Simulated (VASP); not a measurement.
# HfWC2 (R-3m) in VASP: a series of runs

The runs below take HfWC2 through single point, with LDA.

Everything below comes from runs of VASP 6.6.1. Logs are shortened: lines on timing, memory, paths and dates and some standing lists are left out, and cuts for length are marked.

### Step 1. The cell of the first run

Symmetry: R-3m, No. 166, trigonal system. The conventional cell has a = 3.176 Å, b = 3.176 Å, c = 15.639 Å, α = 90.00°, β = 90.00°, γ = 120.00°. Within 3.0 Å of Hf (site symmetry -3m) lie 6 C at 2.29 Å. W (site symmetry -3m) has 6 C at 2.21 Å within 2.9 Å. Within 2.9 Å of C (site symmetry 3m) lie 3 W at 2.21 Å and 3 Hf at 2.29 Å.

### Step 2. Single point, LDA

INCAR

```
PREC = Accurate
ENCUT = 600
EDIFF = 1E-6
ISMEAR = -1
SIGMA = 0.05
LREAL = False
LASPH = True
NELM = 120
ALGO = Normal
ISIF = 2
LWAVE = False
LCHARG = True
LELF = True
LVHAR = True
NBANDS = 24
GGA_COMPAT = False
```

KPOINTS

```
Automatic mesh
0
Gamma
  8 8 8
```

POSCAR

```
HfWC2
1.0
    1.5880800000      0.9168800000      5.2130700000
   -1.5880800000      0.9168800000      5.2130700000
    0.0000000000     -1.8337600000      5.2130700000
Hf W C
1 1 2
Direct
    0.0000000000      0.0000000000      0.0000000000
    0.5000000000      0.5000000000      0.5000000000
    0.2457500000      0.2457500000      0.2457500000
    0.7542500000      0.7542500000      0.7542500000
```

Potentials or basis: VASP PAW LDA potentials, release 64 (Hf_pv, W_sv, C).

Started as:

```bash
$ cat potpaw_LDA.64/Hf_pv/POTCAR potpaw_LDA.64/W_sv/POTCAR potpaw_LDA.64/C/POTCAR > POTCAR
$ mpirun -np 1 vasp_std > vasp.out
```

OUTCAR:

```text
PREC = Accurate
   ENCUT = 600
   EDIFF = 1E-6
   ISMEAR = -1
   LREAL = False
   LASPH = True
   NELM = 120
   ISIF = 2

 ion  position               nearest neighbor table
   1  0.000  0.000  0.000-   4 2.29   4 2.29   3 2.29   3 2.29   4 2.29   3 2.29   2 3.19   2 3.19
                             2 3.19   2 3.19   2 3.19   2 3.19
   2  0.500  0.500  0.500-   3 2.21   3 2.21   4 2.21   4 2.21   3 2.21   4 2.21   1 3.19   1 3.19
                             1 3.19   1 3.19   1 3.19   1 3.19
   3  0.246  0.246  0.246-   2 2.21   2 2.21   2 2.21   1 2.29   1 2.29   1 2.29
   4  0.754  0.754  0.754-   2 2.21   2 2.21   2 2.21   1 2.29   1 2.29   1 2.29

  LATTYP: Found a trigonal (rhomboedric) cell.
 ALAT       =     5.5261890888
 COS(alpha) =     0.8348326008

  Lattice vectors:

 A1 = (   1.5880800000,   0.9168800000,   5.2130700000)
 A2 = (  -1.5880800000,   0.9168800000,   5.2130700000)
 A3 = (   0.0000000000,  -1.8337600000,   5.2130700000)

Analysis of symmetry for initial positions (statically):
=====================================================================
 Subroutine PRICEL returns:
 Original cell was already a primitive cell.

 Routine SETGRP: Setting up the symmetry group for a
 trigonal (rhombohedral) supercell.

 Subroutine GETGRP returns: Found 12 space group operations
 (whereof 12 operations were pure point group operations)
 out of a pool of 12 trial point group operations.

The static configuration has the point symmetry D_3d.

Analysis of symmetry for dynamics (positions and initial velocities):
=====================================================================
 Subroutine PRICEL returns:
 Original cell was already a primitive cell.

 Routine SETGRP: Setting up the symmetry group for a
 trigonal (rhombohedral) supercell.

 Subroutine GETGRP returns: Found 12 space group operations
 (whereof 12 operations were pure point group operations)
 out of a pool of 12 trial point group operations.

The dynamic configuration has the point symmetry D_3d.

 Subroutine INISYM returns: Found 12 space group operations
 (whereof 12 operations are pure point group operations),
 and found     1 'primitive' translations

----------------------------------------------------------------------------------------

                                     Primitive cell

  volume of cell :      45.5438

  direct lattice vectors                    reciprocal lattice vectors
     1.588080000  0.916880000  5.213070000     0.314845600  0.181775878  0.063941849
    -1.588080000  0.916880000  5.213070000    -0.314845600  0.181775878  0.063941849
     0.000000000 -1.833760000  5.213070000     0.000000000 -0.363551755  0.063941849

  length of vectors
     5.526189089  5.526189089  5.526189878     0.369132471  0.369132471  0.369132007

  position of ions in fractional coordinates (direct lattice)
     0.000000000  0.000000000  0.000000000
     0.500000000  0.500000000  0.500000000
     0.245750000  0.245750000  0.245750000
     0.754250000  0.754250000  0.754250000

  ion indices of the primitive-cell ions
   primitive index   ion index
                 1           1
                 2           2
                 3           3
                 4           4

----------------------------------------------------------------------------------------

 KPOINTS: Automatic mesh

Automatic generation of k-mesh.
 Grid dimensions read from file:
 generate k-points for:    8    8    8

 Generating k-lattice:

  Cartesian coordinates                     Fractional coordinates (reciprocal lattice)
     0.039355700  0.022721985  0.007992731     0.125000000  0.000000000 -0.000000000
    -0.039355700  0.022721985  0.007992731     0.000000000  0.125000000 -0.000000000
     0.000000000 -0.045443969  0.007992731    -0.000000000 -0.000000000  0.125000000

  Length of vectors
     0.046141559  0.046141559  0.046141501

  Shift w.r.t. Gamma in fractional coordinates (k-lattice)
     0.000000000  0.000000000  0.000000000

 Subroutine IBZKPT returns following result:
 ===========================================

 Found     65 irreducible k-points:

 Following reciprocal coordinates:
            Coordinates               Weight
  0.000000  0.000000  0.000000      1.000000
  0.125000 -0.000000  0.000000      6.000000
  0.250000 -0.000000  0.000000      6.000000
  0.375000 -0.000000 -0.000000      6.000000
  0.500000 -0.000000  0.000000      3.000000
  0.125000  0.125000  0.000000      6.000000
[... 16 lines left out ...]
  0.250000  0.125000  0.125000      6.000000
  0.375000  0.125000  0.125000      6.000000
 [... further k-points ...]
   k-points           NKPTS =     65   k-points in BZ     NKDIM =     65   number of bands    NBANDS=     24
   number of dos      NEDOS =    301   number of ions     NIONS =      4
   total plane-waves  NPLWV = 110592
   dimension x,y,z NGX =    48 NGY =   48 NGZ =   48
   dimension x,y,z NGXF=    96 NGYF=   96 NGZF=   96
   ions per type =               1   1   2
   NGX,Y,Z   is equivalent  to a cutoff of  14.44, 14.44, 14.44 a.u.
   NGXF,Y,Z  is equivalent  to a cutoff of  28.88, 28.88, 28.88 a.u.
 SYSTEM =  unknown system
   PREC   = accura    normal or accurate (medium, high low for compatibility)
   ISTART =      0    job   : 0-new  1-cont  2-samecut
   ICHARG =      2    charge: 1-file 2-atom 10-const
   ISPIN  =      1    spin polarized calculation?
   LNONCOLLINEAR =      F non collinear calculations
   LSORBIT =      F    spin-orbit coupling
   LASPH  =      T    aspherical Exc in radial PAW
   ENCUT  =  600.0 eV  44.10 Ry    6.64 a.u.  11.04 11.04 11.04*2*pi/ulx,y,z
   NELM   =    120;   NELMIN=  2; NELMDL= -5     # of ELM steps
   EDIFF  = 0.1E-05   stopping-criterion for ELM
   LREAL  =      F    real-space projection
   EDIFFG = 0.1E-04   stopping-criterion for IOM
   NSW    =      0    number of steps for IOM
   IBRION =     -1    ionic relax: 0-MD 1-quasi-New 2-CG
   NFREE  =      0    steps in history (QN), initial steepest desc. (CG)
   ISIF   =      2    stress and relaxation
   ISYM   =      2    0-nonsym 1-usesym 2-fastsym
   POTIM  = 0.5000    time-step for ionic-motion
   TEBEG  =    0.0;   TEEND  =   0.0 temperature during run
   PSTRESS=    0.0 pullay stress
   NELECT =      32.0000    total number of electrons
   NUPDOWN=      -1.0000    fix difference up-down
   EMIN   =  10.00;   EMAX   =-10.00  energy-range for DOS
   EFERMI =   0.00;   METHOD = LEGACY
   ISMEAR =    -1;   SIGMA  =   0.05  broadening in eV -4-tet -1-fermi 0-gaus
   EFERMI_NEDOS =   21; number of points for ismear=-14 and -15
   IALGO  =     38    algorithm
   IMIX   =      4    mixing-type and parameters
     AMIX     =   0.40;   BMIX     =  1.00
     AMIX_MAG =   1.60;   BMIX_MAG =  1.00
  volume/ion in A,a.u.               =      11.39        76.84
  Fermi-wavevector in a.u.,A,eV,Ry     =   1.455397  2.750302 28.819610  2.118182
  Thomas-Fermi vector in A             =   2.572437
   LORBIT       =      0    0 simple, 1 ext, 2 COOP (PROOUT), +10 PAW based schemes
   GGA     = CA    functional components
   LHFCALC =     F    Hartree Fock is set to
   AEXX    =    0.0000 exact exchange contribution
   IVDW    =     0    specifies the selected vdW correction
   LEPSILON=     F    determine dielectric tensor
   LRPA    =     F    only Hartree local field effects (RPA)
 non-spin polarized calculation
  energy-cutoff  :      600.00
  volume of cell :       45.54
 maximum number of plane-waves:      1539
 NGX is ok and might be reduce to    48

 number of electron      32.0000000 magnetization

 Free energy of the ion-electron system (eV)
  ---------------------------------------------------
  ext. energy  EPLUGINS =         0.00000000
  ---------------------------------------------------
  free energy    TOTEN  =       -47.14195074 eV

  energy without entropy =      -47.13182772  energy(sigma->0) =      -47.13688923

 E-fermi :   9.2663     XC(G=0): -13.2270

 val. band max:        9.2344587326   @ k =   0.5000   0.2500  -0.0000
 cond. band min:       9.2913649148   @ k =  -0.3750   0.1250  -0.0000
 fundamental gap:      0.0569061822
 Fermi energy:         9.2663253066

 k-point     1 :       0.0000    0.0000    0.0000
  band No.  band energies     occupation
      1     -65.3667      2.00000
      2     -29.7748      2.00000
      3     -29.7326      2.00000
      4     -29.7326      2.00000
      5     -21.4878      2.00000
      6     -20.9869      2.00000
[... 16 lines left out ...]
     23      13.1242      0.00000
     24      14.9526      0.00000

 k-point     2 :       0.1250   -0.0000    0.0000
  band No.  band energies     occupation
      1     -65.3640      2.00000
      2     -29.7854      2.00000
      3     -29.7651      2.00000
      4     -29.7449      2.00000
      5     -21.4704      2.00000
      6     -21.0996      2.00000
[... 16 lines left out ...]
     23      12.9693      0.00000
     24      16.2574      0.00000

 k-point     3 :       0.2500   -0.0000    0.0000
  band No.  band energies     occupation
      1     -65.3577      2.00000
      2     -29.9109      2.00000
      3     -29.7745      2.00000
      4     -29.7419      2.00000
      5     -21.4283      2.00000
      6     -21.3613      2.00000
[... 16 lines left out ...]
     23      14.5176      0.00000
     24      16.1820      0.00000

 k-point     4 :       0.3750   -0.0000   -0.0000
  band No.  band energies     occupation
      1     -65.3513      2.00000
      2     -30.0338      2.00000
      3     -29.8039      2.00000
      4     -29.7186      2.00000
      5     -21.6123      2.00000
      6     -21.3839      2.00000
[... 16 lines left out ...]
     23      14.9613      0.00000
     24      16.9716      0.00000

 k-point     5 :       0.5000   -0.0000    0.0000
  band No.  band energies     occupation
      1     -65.3486      2.00000
      2     -30.0839      2.00000
      3     -29.8161      2.00000
      4     -29.7089      2.00000
      5     -21.7124      2.00000
      6     -21.3657      2.00000
[... 16 lines left out ...]
     23      16.1498      0.00000
     24      16.2494      0.00000

 k-point     6 :       0.1250    0.1250    0.0000
  band No.  band energies     occupation
      1     -65.3640      2.00000
      2     -29.7854      2.00000
      3     -29.7649      2.00000
      4     -29.7450      2.00000
      5     -21.4714      2.00000
      6     -21.0995      2.00000
[... 16 lines left out ...]
     23      13.1481      0.00000
     24      16.2163      0.00000
[... 379 lines left out ...]
 k-point    21 :       0.5000    0.5000    0.0000
  band No.  band energies     occupation
      1     -65.3486      2.00000
      2     -30.0858      2.00000
      3     -29.8164      2.00000
      4     -29.7113      2.00000
      5     -21.7035      2.00000
      6     -21.3546      2.00000
[... 16 lines left out ...]
     23      14.9530      0.00000
     24      16.1601      0.00000

 k-point    22 :       0.1250    0.1250    0.1250
  band No.  band energies     occupation
      1     -65.3667      2.00000
      2     -29.7738      2.00000
      3     -29.7326      2.00000
      4     -29.7326      2.00000
      5     -21.4922      2.00000
      6     -20.9870      2.00000
[... 16 lines left out ...]
     23      12.5893      0.00000
     24      15.6101      0.00000

 k-point    23 :       0.2500    0.1250    0.1250
  band No.  band energies     occupation
      1     -65.3641      2.00000
      2     -29.7855      2.00000
      3     -29.7638      2.00000
      4     -29.7449      2.00000
      5     -21.4762      2.00000
      6     -21.0993      2.00000
[... 16 lines left out ...]
     23      13.3642      0.00000
     24      16.4557      0.00000

 k-point    24 :       0.3750    0.1250    0.1250
  band No.  band energies     occupation
      1     -65.3577      2.00000
      2     -29.9111      2.00000
      3     -29.7745      2.00000
      4     -29.7408      2.00000
      5     -21.4325      2.00000
      6     -21.3608      2.00000
[... 16 lines left out ...]
     23      14.0636      0.00000
     24      15.5351      0.00000

 [... further k-points ...]

------------------------ aborting loop because EDIFF is reached ----------------------------------------

  FORCE on cell =-STRESS in cart. coord.  units (eV):
  Direction    XX          YY          ZZ          XY          YZ          ZX
  --------------------------------------------------------------------------------------
  -------------------------------------------------------------------------------------
  Total       -3.8376298     -3.8376431     -3.8533170      0.0000000      0.0000000      0.0000000
  in kB     -135.0031736   -135.0036403   -135.5550287      0.0000000      0.0000000      0.0000000
  external PRESSURE =    -135.1872809 kB  Pullay stress =       0.0000000 kB

 VOLUME and BASIS-vectors are now :
 -----------------------------------------------------------------------------
  energy-cutoff  :      600.00
  volume of cell :       45.54
      direct lattice vectors                 reciprocal lattice vectors
     1.588080000  0.916880000  5.213070000     0.314845600  0.181775878  0.063941849
    -1.588080000  0.916880000  5.213070000    -0.314845600  0.181775878  0.063941849
     0.000000000 -1.833760000  5.213070000     0.000000000 -0.363551755  0.063941849

 POSITION                                       TOTAL-FORCE (eV/Angst)
 -----------------------------------------------------------------------------------
      0.00000      0.00000      0.00000         0.000000      0.000000      0.000000
      0.00000      0.00000      7.81961         0.000000      0.000000      0.000000
      0.00000      0.00000      3.84334         0.000000     -0.000000     -0.024562
      0.00000      0.00000     11.79587         0.000000      0.000000      0.024562
 -----------------------------------------------------------------------------------
    total drift:                                0.000000      0.000000     -0.000000

  FREE ENERGIE OF THE ION-ELECTRON SYSTEM (eV)
  ---------------------------------------------------
  free  energy   TOTEN  =       -47.1419507391 eV

  energy  without entropy=      -47.1318277226  energy(sigma->0) =      -47.13688923
```

It took 3.7 min on 1 thread of Intel Xeon 8481C, shared host; peak memory 0.33 GiB.

What came out:

```yaml
Free_energy: -47.1420 eV
Pressure: -13.5 GPa
Largest_force: 0.025 eV/Å
Band_gap_on_the_k_mesh: zero (bands 16 and 17 overlap by 1.46 eV)
```

Forces on the atoms (eV/Å):
```
Hf   0.000  0.000  0.000
W    0.000  0.000  0.000
C    0.000  0.000 -0.025
C    0.000  0.000  0.025
```

Caveat: the cell stands under tension; spin-orbit coupling is left out, which moves the levels of the heavy elements.

### Step 3. Single point, LDA

INCAR

```
SYSTEM = HfWC2
PREC     = Accurate       ! precision mode
ENCUT    = 600            ! plane-wave cutoff, eV
EDIFF    = 1E-6           ! SCF threshold, eV
ISMEAR   = -1             ! smearing method
SIGMA    = 0.05           ! smearing width, eV
LREAL    = .FALSE.        ! projectors in reciprocal space
LASPH    = .TRUE.         ! aspherical terms in the spheres
NELM     = 120            ! most SCF steps
ALGO     = Normal         ! electronic algorithm
ISIF     = 2              ! what is computed and relaxed
LWAVE    = .FALSE.        ! write WAVECAR
LCHARG   = .FALSE.        ! write CHGCAR
GGA      = CA             ! functional
NBANDS   = 24             ! bands
GGA_COMPAT= .FALSE.
```

KPOINTS

```
Automatic mesh
0
G
  8 8 8
  0 0 0
```

POSCAR is that of step 2.

Potentials or basis: VASP PAW LDA potentials, release 64 (Hf_pv, W_sv, C).

Started as:

```bash
$ cat potpaw_LDA.64/Hf_pv/POTCAR potpaw_LDA.64/W_sv/POTCAR potpaw_LDA.64/C/POTCAR > POTCAR
$ mpirun -np 1 vasp_std > vasp.out
```

It took 3 min on 1 thread of Intel Xeon 8481C, shared host; peak memory 0.33 GiB.

Results (log left out):

| Quantity | Value |
| --- | --- |
| Free energy | -47.1420 eV |
| Pressure | -13.5 GPa |
| Largest force | 0.025 eV/Å |
| Band gap on the k mesh | zero (bands 16 and 17 overlap by 1.46 eV) |

Forces on the atoms (eV/Å):
```
Hf   0.000  0.000  0.000
W    0.000  0.000  0.000
C    0.000  0.000 -0.025
C    0.000  0.000  0.025
```

Levels at points of the mesh, in eV from the Fermi level:
```
           k point  band 14  band 15  band 16  band 17  band 18  band 19
(0.00, 0.00, 0.00)    -1.35    -1.14    -0.24    -0.23    -0.23     0.97
(0.50, 0.00, 0.00)    -4.27    -3.25    -0.68     0.37     1.53     2.21
(0.50, 0.50, 0.00)    -3.99    -1.50    -1.45     1.41     2.03     2.98
(0.50, 0.50, 0.50)    -2.86    -2.86    -0.64    -0.64     0.89     1.64
```

Caveat: the cell stands under tension; spin-orbit coupling is left out, which moves the levels of the heavy elements.

The gap in the log of VASP goes by the Fermi energy; the results here count the filled bands.